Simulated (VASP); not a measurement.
# InAs (Fm-3m) in VASP: further runs, part 3 of 3

VASP 6.6.1. The steps go on from the part before.

**5. Single point, r2SCAN (24.77 Å³/atom)**

This run uses another cell than the first one, of 24.77 Å³/atom.

Input file POSCAR:

```
InAs
1.0
    0.0000000000      2.9151676052      2.9151676052
    2.9151676052      0.0000000000      2.9151676052
    2.9151676052      2.9151676052      0.0000000000
In As
1 1
Direct
    0.5000000000      0.5000000000      0.5000000000
    0.0000000000      0.0000000000      0.0000000000
```

Input file INCAR.step1:

```
  PREC = Accurate
  ENCUT = 550
  ISMEAR = -1
  SIGMA = 0.05
  LREAL = F
  LASPH = T
  NELM = 120
  NBANDS = 16
  GGA = PE
  ALGO = Normal
  EDIFF = 1E-5
  LWAVE = T
  LCHARG = F
  GGA_COMPAT = F
```

Input file INCAR.step2:

```
  PREC = Accurate
  ENCUT = 550
  EDIFF = 1E-6
  ISMEAR = -1
  SIGMA = 0.05
  LREAL = F
  LASPH = T
  NELM = 120
  ALGO = Normal
  ISIF = 2
  LWAVE = F
  LCHARG = T
  METAGGA = R2SCAN
  LMIXTAU = T
  LELF = T
  LVHAR = T
  NBANDS = 16
  ISTART = 1
  GGA_COMPAT = F
```

Input file KPOINTS:

```
Automatic mesh
0
Gamma
  8 8 8
```

Run with:

```console
$ cat potpaw_PBE.64/In_d/POTCAR potpaw_PBE.64/As/POTCAR > POTCAR
$ cp INCAR.step1 INCAR
$ mpirun -np 1 vasp_std > vasp.out
$ cp INCAR.step2 INCAR
$ mpirun -np 1 vasp_std > vasp.out
```

Run time: 67 s. Hardware: 1 thread of Intel Xeon Platinum 8259CL at 2.50GHz (Skylake/Cascade Lake), shared host; peak memory 0.2 GiB.

The run converged. Its results:

* Free energy: -37.5227 eV
* Pressure: -4.4 GPa
* Band gap on the k mesh: zero (bands 9 and 10 overlap by 2.51 eV)

Levels at points of the mesh, in eV from the Fermi level:
```csv
k point,band 5,band 6,band 7,band 8,band 9,band 10,band 11,band 12,band 13,band 14
"(0.00, 0.00, 0.00)",-14.86,-12.34,-0.56,-0.27,-0.27,-0.27,7.56,7.56,7.56,7.78
"(0.50, 0.00, 0.00)",-14.82,-10.73,-6.50,0.10,0.10,2.50,3.50,3.50,4.52,11.16
"(0.50, 0.50, 0.00)",-14.79,-9.90,-4.64,-2.87,-2.24,-2.24,4.30,9.48,9.48,10.39
```

Caveat: the cell stands under tension; the PAW data sets were made with another functional, which shifts forces and pressure a little; spin-orbit coupling is left out, which moves the levels of the heavy elements.

**6. Single point, r2SCAN (25.25 Å³/atom)**

This run uses another cell than the first one, of 25.25 Å³/atom.

Input file POSCAR:

```
InAs
1.0
    0.0000000000      2.9337360524      2.9337360524
    2.9337360524      0.0000000000      2.9337360524
    2.9337360524      2.9337360524      0.0000000000
In As
1 1
Direct
    0.5000000000      0.5000000000      0.5000000000
    0.0000000000      0.0000000000      0.0000000000
```

Input file INCAR.step1:

```
SYSTEM = InAs
ALGO = Normal
EDIFF = 1E-5
ENCUT = 550
GGA = PE
GGA_COMPAT = .FALSE.
ISMEAR = -1
LASPH = .TRUE.
LCHARG = .FALSE.
LREAL = .FALSE.
LWAVE = .TRUE.
NBANDS = 16
NELM = 120
PREC = Accurate
SIGMA = 0.05
```

Input file INCAR.step2:

```
SYSTEM = InAs
ALGO = Normal
EDIFF = 1E-6
ENCUT = 550
GGA_COMPAT = .FALSE.
ISIF = 2
ISMEAR = -1
ISTART = 1
LASPH = .TRUE.
LCHARG = .TRUE.
LELF = .TRUE.
LMIXTAU = .TRUE.
LREAL = .FALSE.
LVHAR = .TRUE.
LWAVE = .FALSE.
METAGGA = R2SCAN
NBANDS = 16
NELM = 120
PREC = Accurate
SIGMA = 0.05
```

Input file KPOINTS:

```
k-points
0
G
  8 8 8
  0 0 0
```

Potentials or basis: VASP PAW PBE potentials, release 64 (In_d, As).

Run with:

```console
$ cat potpaw_PBE.64/In_d/POTCAR potpaw_PBE.64/As/POTCAR > POTCAR
$ cp INCAR.step1 INCAR
$ mpirun -np 1 vasp_std > vasp.out
$ cp INCAR.step2 INCAR
$ mpirun -np 1 vasp_std > vasp.out
```

Wall time 63 s (1 thread of Intel Xeon Platinum 8259CL at 2.50GHz (Skylake/Cascade Lake), shared host); peak memory 0.19 GiB.

It converged, with:

* Free energy: -37.4939 eV
* Pressure: -5.3 GPa
* Band gap on the k mesh: zero (bands 9 and 10 overlap by 2.44 eV)

Levels at points of the mesh, in eV from the Fermi level:
```tsv
k point	band 7	band 8	band 9	band 10	band 11	band 12
(0.00, 0.00, 0.00)	-0.68	-0.25	-0.25	-0.25	7.55	7.55
(0.50, 0.00, 0.00)	-6.40	0.10	0.10	2.48	3.50	3.50
(0.50, 0.50, 0.00)	-4.52	-2.88	-2.18	-2.18	4.34	9.33
```

Caveat: the cell stands under tension; the PAW data sets were made with another functional, which shifts forces and pressure a little; spin-orbit coupling is left out, which moves the levels of the heavy elements.

**7. Single point, r2SCAN**

Input file POSCAR:

```
InAs
1.0
    0.0000000000      2.8773040000      2.8773040000
    2.8773040000      0.0000000000      2.8773040000
    2.8773040000      2.8773040000      0.0000000000
In As
1 1
Direct
    0.5000000000      0.5000000000      0.5000000000
    0.0000000000      0.0000000000      0.0000000000
```

Input file INCAR.step1:

```
ALGO = Normal
EDIFF = 1E-5
ENCUT = 550
GGA = PE
GGA_COMPAT = F
ISMEAR = -1
LASPH = T
LCHARG = F
LREAL = F
LWAVE = T
NBANDS = 16
NELM = 120
PREC = Accurate
SIGMA = 0.05
```

Input file INCAR.step2:

```
ALGO = Normal
EDIFF = 1E-6
ENCUT = 550
GGA_COMPAT = F
ISIF = 2
ISMEAR = -1
ISTART = 1
LASPH = T
LCHARG = T
LELF = T
LMIXTAU = T
LREAL = F
LVHAR = T
LWAVE = F
METAGGA = R2SCAN
NBANDS = 16
NELM = 120
PREC = Accurate
SIGMA = 0.05
```

Input file KPOINTS:

```
k-points
0
Gamma
  8 8 8
```

Potentials or basis: VASP PAW PBE potentials, release 64 (In_d, As).

Run with:

```console
$ cat potpaw_PBE.64/In_d/POTCAR potpaw_PBE.64/As/POTCAR > POTCAR
$ cp INCAR.step1 INCAR
$ mpirun -np 1 vasp_std > vasp.out
$ cp INCAR.step2 INCAR
$ mpirun -np 1 vasp_std > vasp.out
```

OUTCAR:

```text
EDIFF = 1E-6
   ENCUT = 550
   ISIF = 2
   ISMEAR = -1
   ISTART = 1
   LASPH = T
   LREAL = F
   METAGGA = R2SCAN
   NELM = 120
   PREC = Accurate

 ion  position               nearest neighbor table
   1  0.500  0.500  0.500-   2 2.88   2 2.88   2 2.88   2 2.88   2 2.88   2 2.88
   2  0.000  0.000  0.000-   1 2.88   1 2.88   1 2.88   1 2.88   1 2.88   1 2.88

  LATTYP: Found a face centered cubic cell.
 ALAT       =     5.7546080000

  Lattice vectors:

 A1 = (   0.0000000000,   2.8773040000,   2.8773040000)
 A2 = (   2.8773040000,   0.0000000000,   2.8773040000)
 A3 = (   2.8773040000,   2.8773040000,   0.0000000000)

Analysis of symmetry for initial positions (statically):
=====================================================================
 Subroutine PRICEL returns:
 Original cell was already a primitive cell.

 Routine SETGRP: Setting up the symmetry group for a
 face centered cubic supercell.

 Subroutine GETGRP returns: Found 48 space group operations
 (whereof 48 operations were pure point group operations)
 out of a pool of 48 trial point group operations.

The static configuration has the point symmetry O_h .

Analysis of symmetry for dynamics (positions and initial velocities):
=====================================================================
 Subroutine PRICEL returns:
 Original cell was already a primitive cell.

 Routine SETGRP: Setting up the symmetry group for a
 face centered cubic supercell.

 Subroutine GETGRP returns: Found 48 space group operations
 (whereof 48 operations were pure point group operations)
 out of a pool of 48 trial point group operations.

The dynamic configuration has the point symmetry O_h .

 Subroutine INISYM returns: Found 48 space group operations
 (whereof 48 operations are pure point group operations),
 and found     1 'primitive' translations

----------------------------------------------------------------------------------------

                                     Primitive cell

  volume of cell :      47.6417

  direct lattice vectors                    reciprocal lattice vectors
     0.000000000  2.877304000  2.877304000    -0.173773783  0.173773783  0.173773783
     2.877304000  0.000000000  2.877304000     0.173773783 -0.173773783  0.173773783
     2.877304000  2.877304000  0.000000000     0.173773783  0.173773783 -0.173773783

  length of vectors
     4.069122340  4.069122340  4.069122340     0.300985021  0.300985021  0.300985021

  position of ions in fractional coordinates (direct lattice)
     0.500000000  0.500000000  0.500000000
     0.000000000  0.000000000  0.000000000

  ion indices of the primitive-cell ions
   primitive index   ion index
                 1           1
                 2           2

----------------------------------------------------------------------------------------

 KPOINTS: k-points

Automatic generation of k-mesh.
 Grid dimensions read from file:
 generate k-points for:    8    8    8

 Generating k-lattice:

  Cartesian coordinates                     Fractional coordinates (reciprocal lattice)
    -0.021721723  0.021721723  0.021721723     0.125000000  0.000000000  0.000000000
     0.021721723 -0.021721723  0.021721723     0.000000000  0.125000000  0.000000000
     0.021721723  0.021721723 -0.021721723     0.000000000  0.000000000  0.125000000

  Length of vectors
     0.037623128  0.037623128  0.037623128

  Shift w.r.t. Gamma in fractional coordinates (k-lattice)
     0.000000000  0.000000000  0.000000000

 Subroutine IBZKPT returns following result:
 ===========================================

 Found     29 irreducible k-points:

 Following reciprocal coordinates:
            Coordinates               Weight
  0.000000  0.000000  0.000000      1.000000
  0.125000  0.000000  0.000000      8.000000
  0.250000  0.000000  0.000000      8.000000
  0.375000  0.000000  0.000000      8.000000
  0.500000  0.000000  0.000000      4.000000
  0.125000  0.125000  0.000000      6.000000
[... 16 lines left out ...]
  0.500000  0.250000  0.125000     48.000000
 -0.375000  0.250000  0.125000     24.000000
 [... further k-points ...]
   k-points           NKPTS =     29   k-points in BZ     NKDIM =     29   number of bands    NBANDS=     16
   number of dos      NEDOS =    301   number of ions     NIONS =      2
   total plane-waves  NPLWV =  32768
   dimension x,y,z NGX =    32 NGY =   32 NGZ =   32
   dimension x,y,z NGXF=    64 NGYF=   64 NGZF=   64
   ions per type =               1   1
   NGX,Y,Z   is equivalent  to a cutoff of  13.07, 13.07, 13.07 a.u.
   NGXF,Y,Z  is equivalent  to a cutoff of  26.15, 26.15, 26.15 a.u.
 SYSTEM =  unknown system
   PREC   = accura    normal or accurate (medium, high low for compatibility)
   ISTART =      1    job   : 0-new  1-cont  2-samecut
   ICHARG =      0    charge: 1-file 2-atom 10-const
   ISPIN  =      1    spin polarized calculation?
   LNONCOLLINEAR =      F non collinear calculations
   LSORBIT =      F    spin-orbit coupling
   LASPH  =      T    aspherical Exc in radial PAW
   ENCUT  =  550.0 eV  40.42 Ry    6.36 a.u.   7.78  7.78  7.78*2*pi/ulx,y,z
   NELM   =    120;   NELMIN=  2; NELMDL=  0     # of ELM steps
   EDIFF  = 0.1E-05   stopping-criterion for ELM
   LREAL  =      F    real-space projection
   EDIFFG = 0.1E-04   stopping-criterion for IOM
   NSW    =      0    number of steps for IOM
   IBRION =     -1    ionic relax: 0-MD 1-quasi-New 2-CG
   NFREE  =      0    steps in history (QN), initial steepest desc. (CG)
   ISIF   =      2    stress and relaxation
   ISYM   =      2    0-nonsym 1-usesym 2-fastsym
   POTIM  = 0.5000    time-step for ionic-motion
   TEBEG  =    0.0;   TEEND  =   0.0 temperature during run
   PSTRESS=    0.0 pullay stress
   NELECT =      18.0000    total number of electrons
   NUPDOWN=      -1.0000    fix difference up-down
   EMIN   =  10.00;   EMAX   =-10.00  energy-range for DOS
   EFERMI =   0.00;   METHOD = LEGACY
   ISMEAR =    -1;   SIGMA  =   0.05  broadening in eV -4-tet -1-fermi 0-gaus
   EFERMI_NEDOS =   21; number of points for ismear=-14 and -15
   IALGO  =     38    algorithm
   IMIX   =      4    mixing-type and parameters
     AMIX     =   0.40;   BMIX     =  1.00
     AMIX_MAG =   1.60;   BMIX_MAG =  1.00
  volume/ion in A,a.u.               =      23.82       160.75
  Fermi-wavevector in a.u.,A,eV,Ry     =   1.183505  2.236499 19.057448  1.400683
  Thomas-Fermi vector in A             =   2.319738
   LORBIT       =      0    0 simple, 1 ext, 2 COOP (PROOUT), +10 PAW based schemes
   METAGGA = R2SCAN    functional components
   LHFCALC =     F    Hartree Fock is set to
   AEXX    =    0.0000 exact exchange contribution
   IVDW    =     0    specifies the selected vdW correction
   LEPSILON=     F    determine dielectric tensor
   LRPA    =     F    only Hartree local field effects (RPA)
 non-spin polarized calculation
  energy-cutoff  :      550.00
  volume of cell :       47.64
 maximum number of plane-waves:      1411
   NGX = 15   NGY = 15   NGZ = 15

 number of electron      17.9999993 magnetization

 Free energy of the ion-electron system (eV)
  ---------------------------------------------------
  ext. energy  EPLUGINS =         0.00000000
  ---------------------------------------------------
  free energy    TOTEN  =       -37.56282464 eV

  energy without entropy =      -37.54959443  energy(sigma->0) =      -37.55620953

 E-fermi :   5.8096     XC(G=0): -10.6705

 val. band max:        5.8032077027   @ k =  -0.3750   0.3750   0.0000
 cond. band min:       5.8103691234   @ k =   0.3750   0.0000   0.0000
 fundamental gap:      0.0071614208
 Fermi energy:         5.8095741464

 k-point     1 :       0.0000    0.0000    0.0000
  band No.  band energies     occupation
      1      -9.1415      2.00000
      2      -9.1415      2.00000
      3      -9.1093      2.00000
      4      -9.1093      2.00000
      5      -9.1093      2.00000
      6      -6.8097      2.00000
[... 8 lines left out ...]
     15      13.7901      0.00000
     16      13.7901      0.00000
[... 419 lines left out ...]
 k-point    24 :      -0.3750    0.2500    0.1250
  band No.  band energies     occupation
      1      -9.2714      2.00000
      2      -9.1714      2.00000
      3      -9.0987      2.00000
      4      -9.0765      2.00000
      5      -9.0484      2.00000
      6      -4.6486      2.00000
[... 8 lines left out ...]
     15      16.0535      0.00000
     16      19.2599      0.00000

 [... further k-points ...]

------------------------ aborting loop because EDIFF is reached ----------------------------------------

  FORCE on cell =-STRESS in cart. coord.  units (eV):
  Direction    XX          YY          ZZ          XY          YZ          ZX
  --------------------------------------------------------------------------------------
  -------------------------------------------------------------------------------------
  Total       -0.6881492     -0.6881492     -0.6881492     -0.0000000      0.0000000     -0.0000000
  in kB      -23.1422695    -23.1422695    -23.1422695     -0.0000000      0.0000000     -0.0000000
  external PRESSURE =     -23.1422695 kB  Pullay stress =       0.0000000 kB

 VOLUME and BASIS-vectors are now :
 -----------------------------------------------------------------------------
  energy-cutoff  :      550.00
  volume of cell :       47.64
      direct lattice vectors                 reciprocal lattice vectors
     0.000000000  2.877304000  2.877304000    -0.173773783  0.173773783  0.173773783
     2.877304000  0.000000000  2.877304000     0.173773783 -0.173773783  0.173773783
     2.877304000  2.877304000  0.000000000     0.173773783  0.173773783 -0.173773783

 POSITION                                       TOTAL-FORCE (eV/Angst)
 -----------------------------------------------------------------------------------
      2.87730      2.87730      2.87730        -0.000000     -0.000000      0.000000
      0.00000      0.00000      0.00000         0.000000      0.000000     -0.000000
 -----------------------------------------------------------------------------------
    total drift:                               -0.000000     -0.000000      0.000000

  FREE ENERGIE OF THE ION-ELECTRON SYSTEM (eV)
  ---------------------------------------------------
  free  energy   TOTEN  =       -37.5628246368 eV

  energy  without entropy=      -37.5495944266  energy(sigma->0) =      -37.55620953
```

OUTCAR.step1:

```text
EDIFF = 1E-5
   ENCUT = 550
   GGA = PE
   ISMEAR = -1
   LASPH = T
   LREAL = F
[... 674 lines left out ...]
 -----------------------------------------------------------------------------------
      2.87730      2.87730      2.87730        -0.000000     -0.000000      0.000000
      0.00000      0.00000      0.00000         0.000000      0.000000     -0.000000
 -----------------------------------------------------------------------------------
    total drift:                               -0.000000     -0.000000      0.000000

  FREE ENERGIE OF THE ION-ELECTRON SYSTEM (eV)
  ---------------------------------------------------
  free  energy   TOTEN  =        -7.3194369923 eV

  energy  without entropy=       -7.3079256010  energy(sigma->0) =       -7.31368130
```

Run time: 60 s. Hardware: 1 thread of Intel Xeon Platinum 8259CL at 2.50GHz (Skylake/Cascade Lake), shared host; peak memory 0.19 GiB.

What came out:

| Quantity | Value |
| --- | --- |
| Free energy | -37.5628 eV |
| Pressure | -2.3 GPa |
| Band gap on the k mesh | zero (bands 9 and 10 overlap by 2.65 eV) |

Caveat: the PAW data sets were made with another functional, which shifts forces and pressure a little; spin-orbit coupling is left out, which moves the levels of the heavy elements.

**8. The runs side by side**

```csv
level,cell,k mesh,cutoff (eV),grid for exact exchange (PRECFOCK),share of exact exchange,gap on the mesh (eV),pressure (GPa)
r2SCAN0,"a = 4.069 Å, angles 60.0°, 2 atoms",4 × 4 × 4,520,Normal,0.25,none,-3.6
r2SCAN,"a = 4.014 Å, angles 60.0°, 2 atoms",8 × 8 × 8,550,-,-,none,0.4
r2SCAN,"a = 4.096 Å, angles 60.0°, 2 atoms",8 × 8 × 8,550,-,-,none,-3.4
r2SCAN,"a = 4.123 Å, angles 60.0°, 2 atoms",8 × 8 × 8,550,-,-,none,-4.4
r2SCAN,"a = 4.149 Å, angles 60.0°, 2 atoms",8 × 8 × 8,550,-,-,none,-5.3
r2SCAN,"a = 4.069 Å, angles 60.0°, 2 atoms",8 × 8 × 8,550,-,-,none,-2.3
```

Alike in all rows: task single point; potentials or basis VASP PAW PBE potentials, release 64 (In_d, As); no spin polarisation; smearing fermi-dirac 0.05 eV.

Caveats: some runs use coarse meshes; the PAW data sets were made with another functional, which shifts forces and pressure a little; spin-orbit coupling is left out, which moves the levels of the heavy elements; the cell stands under tension (at least some runs).

Absolute energies hang on the potentials; compare differences alone.

The gap in the log of VASP goes by the Fermi energy; the results here count the filled bands.